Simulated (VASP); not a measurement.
# LaSi3S3 (I4mm) in VASP: notebook

LaSi3S3 is run at these levels: PBE; tasks: single point.

Program: VASP 6.6.1. These are calculated values, not measurements. Logs are shortened: lines on timing, memory, paths and dates and some standing lists are left out, and cuts for length are marked.

## Step 1: The cell of the first run

Symmetry: I4mm, No. 107, tetragonal system. Conventional cell: a = 4.996 Å, b = 4.996 Å, c = 11.621 Å, α = 90.00°, β = 90.00°, γ = 90.00°. La (site symmetry 4mm) has 9 S at 2.92 to 4.12 Å and 5 Si at 3.00 to 3.26 Å within 4.2 Å. Si (site symmetry 2mm) has 3 S at 2.21 to 2.53 Å and 2 Si at 2.66 Å within 2.9 Å. Si (site symmetry 4mm) has 4 Si at 2.66 Å and 4 S at 2.82 Å and 1 La at 3.00 Å within 3.5 Å. Within 3.3 Å of S (site symmetry 4mm) lie 4 Si at 2.53 Å. Within 3.0 Å of S (site symmetry 2mm) lie 3 Si at 2.21 to 2.82 Å and 2 La at 2.92 Å.

## Step 2: Single point, PBE

INCAR

```
SYSTEM = LaSi3S3
PREC     = Accurate       ! precision mode
ENCUT    = 500            ! plane-wave cutoff, eV
EDIFF    = 1E-6           ! SCF threshold, eV
ISMEAR   = 0              ! smearing method
SIGMA    = 0.2            ! smearing width, eV
LREAL    = .FALSE.        ! projectors in reciprocal space
LASPH    = .TRUE.         ! aspherical terms in the spheres
NELM     = 200            ! most SCF steps
ALGO     = Normal         ! electronic algorithm
ISIF     = 2              ! what is computed and relaxed
LWAVE    = .FALSE.        ! write WAVECAR
LCHARG   = .FALSE.        ! write CHGCAR
GGA      = PE             ! functional
NBANDS   = 30             ! bands
GGA_COMPAT= .FALSE.      
LMAXMIX  = 6              ! l up to which the mixer works
```

KPOINTS

```
Automatic mesh
0
G
  6 6 6
  0 0 0
```

POSCAR

```
LaSi3S3
1.0
    4.9961870653      0.0000000000      0.0000000000
    0.0000000000      4.9961870653      0.0000000000
   -2.4980935326     -2.4980935326      5.8107178264
La Si S
1 3 3
Direct
    0.4514286945      0.4514286945      0.9028573890
    0.6313954134      0.1313954134      0.2627908267
    0.1313954134      0.6313954134      0.2627908267
    0.7092367668      0.7092367668      0.4184735335
    0.0968360599      0.0968360599      0.1936721199
    0.3216521960      0.8216521960      0.6433043920
    0.8216521960      0.3216521960      0.6433043920
```

Potentials or basis: VASP PAW PBE potentials, release 64 (La, Si, S).

The run is started by

```sh
cat potpaw_PBE.64/La/POTCAR potpaw_PBE.64/Si/POTCAR potpaw_PBE.64/S/POTCAR > POTCAR
mpirun -np 1 vasp_std > vasp.out
```

OUTCAR:

```text
SYSTEM = LaSi3S3
   PREC = Accurate
   ENCUT = 500
   EDIFF = 1E-6
   ISMEAR = 0
   LREAL = .FALSE.
   LASPH = .TRUE.
   NELM = 200
   ISIF = 2
   GGA = PE

 ion  position               nearest neighbor table
   1  0.451  0.451  0.903-   6 2.92   7 2.92   6 2.92   7 2.92   4 3.00   2 3.26   3 3.26   2 3.26
                             3 3.26
   2  0.631  0.131  0.263-   7 2.21   5 2.53   5 2.53   4 2.66   4 2.66   1 3.26   1 3.26
   3  0.131  0.631  0.263-   6 2.21   5 2.53   5 2.53   4 2.66   4 2.66   1 3.26   1 3.26
   4  0.709  0.709  0.418-   2 2.66   3 2.66   2 2.66   3 2.66   6 2.82   7 2.82   6 2.82   7 2.82
                             1 3.00
   5  0.097  0.097  0.194-   2 2.53   3 2.53   2 2.53   3 2.53
   6  0.322  0.822  0.643-   3 2.21   4 2.82   4 2.82   1 2.92   1 2.92
   7  0.822  0.322  0.643-   2 2.21   4 2.82   4 2.82   1 2.92   1 2.92

  LATTYP: Found a body centered tetragonal cell.
 ALAT       =     4.9961870653
 C/A-ratio  =     2.3260609543

  Lattice vectors:

 A1 = (   2.4980935326,  -2.4980935327,  -5.8107178264)
 A2 = (  -2.4980935327,   2.4980935326,  -5.8107178264)
 A3 = (   2.4980935327,   2.4980935327,   5.8107178264)

Analysis of symmetry for initial positions (statically):
=====================================================================
 Subroutine PRICEL returns:
 Original cell was already a primitive cell.

 Routine SETGRP: Setting up the symmetry group for a
 body centered tetragonal supercell.

 Subroutine GETGRP returns: Found  8 space group operations
 (whereof  8 operations were pure point group operations)
 out of a pool of 16 trial point group operations.

The static configuration has the point symmetry C_4v.

Analysis of symmetry for dynamics (positions and initial velocities):
=====================================================================
 Subroutine PRICEL returns:
 Original cell was already a primitive cell.

 Routine SETGRP: Setting up the symmetry group for a
 body centered tetragonal supercell.

 Subroutine GETGRP returns: Found  8 space group operations
 (whereof  8 operations were pure point group operations)
 out of a pool of 16 trial point group operations.

The dynamic configuration has the point symmetry C_4v.

 Subroutine INISYM returns: Found  8 space group operations
 (whereof  8 operations are pure point group operations),
 and found     1 'primitive' translations

----------------------------------------------------------------------------------------

                                     Primitive cell

  volume of cell :     145.0465

  direct lattice vectors                    reciprocal lattice vectors
[... 99 lines left out ...]
   EDIFFG = 0.1E-04   stopping-criterion for IOM
   NSW    =      0    number of steps for IOM
   IBRION =     -1    ionic relax: 0-MD 1-quasi-New 2-CG
   NFREE  =      0    steps in history (QN), initial steepest desc. (CG)
   ISIF   =      2    stress and relaxation
   ISYM   =      2    0-nonsym 1-usesym 2-fastsym
   POTIM  = 0.5000    time-step for ionic-motion
   TEBEG  =    0.0;   TEEND  =   0.0 temperature during run
   PSTRESS=    0.0 pullay stress
   NELECT =      41.0000    total number of electrons
   NUPDOWN=      -1.0000    fix difference up-down
   EMIN   =  10.00;   EMAX   =-10.00  energy-range for DOS
   EFERMI =   0.00;   METHOD = LEGACY
   ISMEAR =     0;   SIGMA  =   0.20  broadening in eV -4-tet -1-fermi 0-gaus
   EFERMI_NEDOS =   21; number of points for ismear=-14 and -15
   IALGO  =     38    algorithm
   IMIX   =      4    mixing-type and parameters
     AMIX     =   0.40;   BMIX     =  1.00
     AMIX_MAG =   1.60;   BMIX_MAG =  1.00
  volume/ion in A,a.u.               =      20.72       139.83
  Fermi-wavevector in a.u.,A,eV,Ry     =   1.074403  2.030327 15.705763  1.154341
  Thomas-Fermi vector in A             =   2.210230
   LORBIT       =      0    0 simple, 1 ext, 2 COOP (PROOUT), +10 PAW based schemes
   GGA     = PE    functional components
   LHFCALC =     F    Hartree Fock is set to
   AEXX    =    0.0000 exact exchange contribution
   IVDW    =     0    specifies the selected vdW correction
   LEPSILON=     F    determine dielectric tensor
   LRPA    =     F    only Hartree local field effects (RPA)
 non-spin polarized calculation
 Gauss-broadening in eV      SIGMA  =   0.20
  energy-cutoff  :      500.00
  volume of cell :      145.05
 maximum number of plane-waves:      3713
   NGX = 19   NGY = 19   NGZ = 25

 number of electron      40.9999995 magnetization

 Free energy of the ion-electron system (eV)
  ---------------------------------------------------
  ext. energy  EPLUGINS =         0.00000000
  ---------------------------------------------------
  free energy    TOTEN  =       -36.69999877 eV

  energy without entropy =      -36.67163592  energy(sigma->0) =      -36.68581735

 E-fermi :   7.0885     XC(G=0):  -9.9012

 val. band max:        6.9832974769   @ k =  -0.3333   0.3333   0.0000
 cond. band min:       7.1257985579   @ k =  -0.3333   0.3333   0.1667
 fundamental gap:      0.1425010811
 Fermi energy:         7.0885028791

 k-point     1 :       0.0000    0.0000    0.0000
  band No.  band energies     occupation
      1     -25.8117      2.00000
      2      -9.7983      2.00000
      3      -9.6212      2.00000
      4      -9.6212      2.00000
      5      -7.5955      2.00000
      6      -6.0817      2.00000
[... 781 lines left out ...]
     29       9.1687      0.00000
     30       9.1972      0.00000

 [... further k-points ...]
[... 5 lines left out ...]
  --------------------------------------------------------------------------------------
  -------------------------------------------------------------------------------------
  Total        0.3082977      0.3082977     -0.4886493      0.0000000     -0.0000000     -0.0000000
  in kB        3.4054439      3.4054439     -5.3975994      0.0000000     -0.0000000     -0.0000000
  external PRESSURE =       0.4710961 kB  Pullay stress =       0.0000000 kB

 VOLUME and BASIS-vectors are now :
 -----------------------------------------------------------------------------
  energy-cutoff  :      500.00
  volume of cell :      145.05
      direct lattice vectors                 reciprocal lattice vectors
     4.996187065  0.000000000  0.000000000     0.200152634  0.000000000  0.086047889
     0.000000000  4.996187065  0.000000000     0.000000000  0.200152634  0.086047889
    -2.498093533 -2.498093533  5.810717826     0.000000000  0.000000000  0.172095777

 POSITION                                       TOTAL-FORCE (eV/Angst)
 -----------------------------------------------------------------------------------
      0.00000      0.00000      5.24625        -0.000000     -0.000000     -0.065969
      2.49809      0.00000      1.52700         0.000000      0.000000      0.105836
      0.00000      2.49809      1.52700         0.000000      0.000000      0.105836
      2.49809      2.49809      2.43163         0.000000      0.000000      0.170582
     -0.00000     -0.00000      1.12537        -0.000000     -0.000000     -0.024041
      0.00000      2.49809      3.73806        -0.000000     -0.000000     -0.146122
      2.49809      0.00000      3.73806        -0.000000     -0.000000     -0.146122
 -----------------------------------------------------------------------------------
    total drift:                               -0.000007     -0.000007     -0.000118

  FREE ENERGIE OF THE ION-ELECTRON SYSTEM (eV)
  ---------------------------------------------------
  free  energy   TOTEN  =       -36.6999987746 eV

  energy  without entropy=      -36.6716359174  energy(sigma->0) =      -36.68581735
```

OSZICAR:

```text
N       E                     dE             d eps       ncg     rms          rms(c)
DAV:   1     0.328763040199E+03    0.32876E+03   -0.15141E+04  1800   0.147E+03
DAV:   2     0.255789492165E+02   -0.30318E+03   -0.28179E+03  2068   0.302E+02
DAV:   3    -0.318804030337E+02   -0.57459E+02   -0.53772E+02  2524   0.125E+02
DAV:   4    -0.369533122678E+02   -0.50729E+01   -0.50141E+01  3176   0.353E+01
DAV:   5    -0.371490843570E+02   -0.19577E+00   -0.19529E+00  2876   0.548E+00    0.128E+01
DAV:   6    -0.367344603644E+02    0.41462E+00   -0.99196E-01  3096   0.479E+00    0.837E+00
DAV:   7    -0.366986099086E+02    0.35850E-01   -0.55814E-01  2760   0.319E+00    0.152E+00
DAV:   8    -0.366988150353E+02   -0.20513E-03   -0.60902E-02  3146   0.158E+00    0.574E-01
DAV:   9    -0.366996279934E+02   -0.81296E-03   -0.10398E-02  2752   0.516E-01    0.198E-01
DAV:  10    -0.366998334978E+02   -0.20550E-03   -0.11903E-03  3154   0.224E-01    0.935E-02
DAV:  11    -0.366999755237E+02   -0.14203E-03   -0.28015E-04  2664   0.987E-02    0.280E-02
DAV:  12    -0.366999946913E+02   -0.19168E-04   -0.56914E-05  2940   0.423E-02    0.180E-02
DAV:  13    -0.366999981443E+02   -0.34530E-05   -0.10382E-05  2586   0.166E-02    0.980E-03
DAV:  14    -0.366999987746E+02   -0.63029E-06   -0.14505E-06  1890   0.808E-03
   1 F= -.36699999E+02 E0= -.36685817E+02  d E =-.283629E-01
```

stdout:

```text
POSCAR found type information on POSCAR LaSiS
 POSCAR found :  3 types and       7 ions
 scaLAPACK will be used
 LDA part: xc-table for (Slater+PW92), standard interpolation
 POSCAR, INCAR and KPOINTS ok, starting setup
 FFT: planning ... GRIDC
 FFT: planning ... GRID_SOFT
 FFT: planning ... GRID
 WAVECAR not read
 entering main loop
```

Wall time 1.8 min (1 thread of Intel Xeon 8481C, shared host); peak memory 0.33 GiB.

Results:

- Free energy: -36.7000 eV
- Pressure: 0.0 GPa
- Largest force: 0.171 eV/Å
- Band gap on the k mesh: zero (an odd number of electrons rules out a gap without spin polarisation)

Forces in eV/Å, atoms in the order of the input:
```
La   0.000  0.000 -0.066
Si   0.000  0.000  0.106
Si   0.000  0.000  0.106
Si   0.000  0.000  0.171
S    0.000  0.000 -0.024
S    0.000  0.000 -0.146
S    0.000  0.000 -0.146
```

Stress tensor (GPa, compression positive):
```
 0.34  0.00  0.00
 0.00  0.34  0.00
 0.00  0.00 -0.54
```

Caveat: spin-orbit coupling is left out, which moves the levels of the heavy elements; an odd number of electrons without spin polarisation forces a metal; a magnetic or distorted state may lie lower.

## Step 3: Single point, PBE

INCAR

```
SYSTEM = LaSi3S3
ALGO     = Normal         ! electronic algorithm
EDIFF    = 1E-6           ! SCF threshold, eV
ENCUT    = 500            ! plane-wave cutoff, eV
GGA      = PE             ! functional
GGA_COMPAT= .False.      
ISIF     = 2              ! what is computed and relaxed
ISMEAR   = 0              ! smearing method
LASPH    = .True.         ! aspherical terms in the spheres
LCHARG   = .False.        ! write CHGCAR
LMAXMIX  = 6              ! l up to which the mixer works
LREAL    = .False.        ! projectors in reciprocal space
LWAVE    = .False.        ! write WAVECAR
NBANDS   = 30             ! bands
NELM     = 200            ! most SCF steps
PREC     = Accurate       ! precision mode
SIGMA    = 0.1            ! smearing width, eV
```

KPOINTS

```
k-points
0
Gamma
  6 6 6
  0 0 0
```

POSCAR

```
LaSi3S3
1.0
   -2.5021937400      2.5021937400      5.7850039488
    2.5021937400     -2.5021937400      5.7850039488
    2.5021937400      2.5021937400     -5.7850039488
La Si S
1 3 3
Direct
    0.4529474724      0.4529474724      0.0000000000
    0.1306727482      0.6306727482      0.5000000000
    0.6306727482      0.1306727482      0.5000000000
    0.7140361025      0.7140361025      0.0000000000
    0.0938257602      0.0938257602      0.0000000000
    0.8207209542      0.3207209542      0.5000000000
    0.3207209542      0.8207209542      0.5000000000
```

Potentials or basis: VASP PAW PBE potentials, release 64 (La, Si, S).

The run is started by

```sh
cat potpaw_PBE.64/La/POTCAR potpaw_PBE.64/Si/POTCAR potpaw_PBE.64/S/POTCAR > POTCAR
mpirun -np 1 vasp_std > vasp.out
```

It took 2.4 min on 1 thread of Intel Xeon 8481C, shared host; peak memory 0.43 GiB.

It converged, with:

| Property | Result |
| --- | --- |
| Free energy | -36.6984 eV |
| Pressure | -0.1 GPa |
| Largest force | 0.029 eV/Å |
| Band gap on the k mesh | zero (an odd number of electrons rules out a gap without spin polarisation) |

Forces in eV/Å, atoms in the order of the input:
```
La   0.000  0.000  0.010
Si   0.000  0.000  0.015
Si   0.000  0.000  0.015
Si   0.000  0.000  0.013
S    0.000  0.000  0.004
S    0.000  0.000 -0.029
S    0.000  0.000 -0.029
```

Stress tensor (GPa, compression positive):
```
-0.10  0.00  0.00
 0.00 -0.10  0.00
 0.00  0.00 -0.22
```

Levels at points of the mesh, in eV from the Fermi level:
| k point | band 19 | band 20 | band 21 | band 22 | band 23 | band 24 |
| --- | --- | --- | --- | --- | --- | --- |
| (0.00, 0.00, 0.00) | -2.14 | -0.68 | -0.68 | 0.04 | 1.13 | 1.23 |
| (0.50, 0.00, 0.00) | -1.64 | -0.47 | 0.40 | 0.64 | 1.45 | 1.67 |
| (0.50, 0.50, 0.00) | -0.56 | 0.41 | 0.57 | 0.97 | 1.02 | 1.16 |
| (0.50, 0.50, 0.50) | -2.74 | -0.88 | -0.88 | -0.12 | 1.62 | 1.77 |

Caveat: spin-orbit coupling is left out, which moves the levels of the heavy elements; an odd number of electrons without spin polarisation forces a metal; a magnetic or distorted state may lie lower.

The gap in the log of VASP goes by the Fermi energy; the results here count the filled bands.